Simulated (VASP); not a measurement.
Be3Te2S: relaxation of cell and atoms with PBE

The system is Be3Te2S.

```
Be Te S
1.0
     4.13757    0.00000    0.00000
    -2.06879    3.58324    0.00000
     0.00000    0.00000    9.22014
Be Te S
3 2 1
Direct
  0.00000 0.00000 0.00000
  0.33333 0.66667 0.50000
  0.33333 0.66667 0.00000
  0.66667 0.33333 0.75227
  0.66667 0.33333 0.24773
  0.00000 0.00000 0.50000
```

The cell was generated, and may not be a known phase.

- Program: VASP 6.6.1
- Task: relaxation of cell and atoms
- Functional: PBE
- Potentials or basis: VASP PAW PBE potentials, release 64 (Be, Te, S)
- Cutoff: 600 eV
- k mesh: 3 × 3 × 2
- Occupations: gaussian, width 0.15 eV
- Spin: no spin polarisation
- Dipole correction: no
- Further INCAR settings: ALGO = Normal; EDIFF = 1e-07; IBRION = 2; EDIFFG = -0.08; NSW = 36; ISIF = 3

```json
{
 "Relaxed volume": "22.27 Å³/atom",
 "Relaxed cell": "a = 3.674 Å, b = 3.674 Å, c = 11.429 Å, α = 90.00°, β = 90.00°, γ = 120.00°",
 "Space group after relaxing (to 0.1 Å)": "P-6m2 (No. 187)",
 "Energy gained by relaxing": "542.8 meV/atom",
 "Ionic steps": "23",
 "Pressure after relaxing": "0.4 GPa",
 "Band gap on the k mesh": "zero (bands 12 and 13 overlap by 0.29 eV)"
}
```

The path:
```csv
step,energy change (eV),largest force (eV/Å),pressure (GPa),volume (Å³)
1,0.0000,1.5713,-9.49,136.70
2,-1.3983,2.1297,-3.61,111.70
3,-1.6022,2.1542,2.42,101.14
4,-2.0652,1.2581,4.58,99.00
5,-2.1226,0.5111,5.83,98.06
6,-2.4238,0.0805,0.28,107.45
7,-2.4505,0.1043,-1.91,112.61
8,-2.7777,0.0484,-1.96,116.03
9,-3.1369,0.4110,0.09,124.07
10,-3.1414,0.5577,-0.09,123.56
11,-3.0860,0.2615,-1.22,120.14
12,-3.1517,0.6111,-0.24,122.93
13,-3.1447,0.4922,-0.68,121.84
14,-3.1523,0.5824,-0.40,122.53
15,-3.1921,0.1775,0.99,122.55
16,-3.1954,0.0212,1.52,122.56
17,-3.2223,0.1178,0.64,126.78
18,-3.2246,0.1983,0.29,128.56
19,-3.2426,0.0950,-0.52,132.35
20,-3.2434,0.1784,-0.74,133.47
21,-3.2528,0.1823,0.15,133.31
22,-3.2528,0.1820,0.10,133.32
23,-3.2567,0.0018,0.37,133.63
```

Final structure:
```xyz
6
Lattice="3.6743 0.0000 0.0000 -1.8372 3.1821 0.0000 0.0000 0.0000 11.4290" Properties=species:S:1:pos:R:3 pbc="T T T"
Be   -1.8372    3.1821    0.0000
Be    0.0000    2.1214    5.7145
Be    0.0000    2.1214   11.4290
Te    1.8372    1.0607    9.6818
Te    1.8372    1.0607    1.7472
S     0.0000    0.0000    5.7145
```

Levels at points of the mesh, in eV from the Fermi level:
```csv
k point,band 8,band 9,band 10,band 11,band 12,band 13,band 14,band 15,band 16
"(0.00, 0.00, 0.00)",-2.56,-0.56,-0.56,0.31,0.31,0.81,0.81,1.58,2.91
"(0.00, 0.00, 0.50)",-2.84,-0.56,-0.56,0.31,0.31,0.81,0.81,2.30,2.40
```

It took 8.9 min on 1 thread of Intel(R) Xeon(R) Processor (Emerald Rapids), with other jobs on the host, peak memory 0.33 GiB.

Caveat: the k points lie up to 0.66 Å⁻¹ apart in the final cell; semilocal functionals underestimate gaps, and a narrow one can read as zero; a cell axis changed by over 15 % at a fixed basis, so the end point is rough; spin-orbit coupling is left out, which moves the levels of the heavy elements; this functional lacks dispersion, which binds layers or chains, so the pressure and a relaxed spacing across them are unreliable.
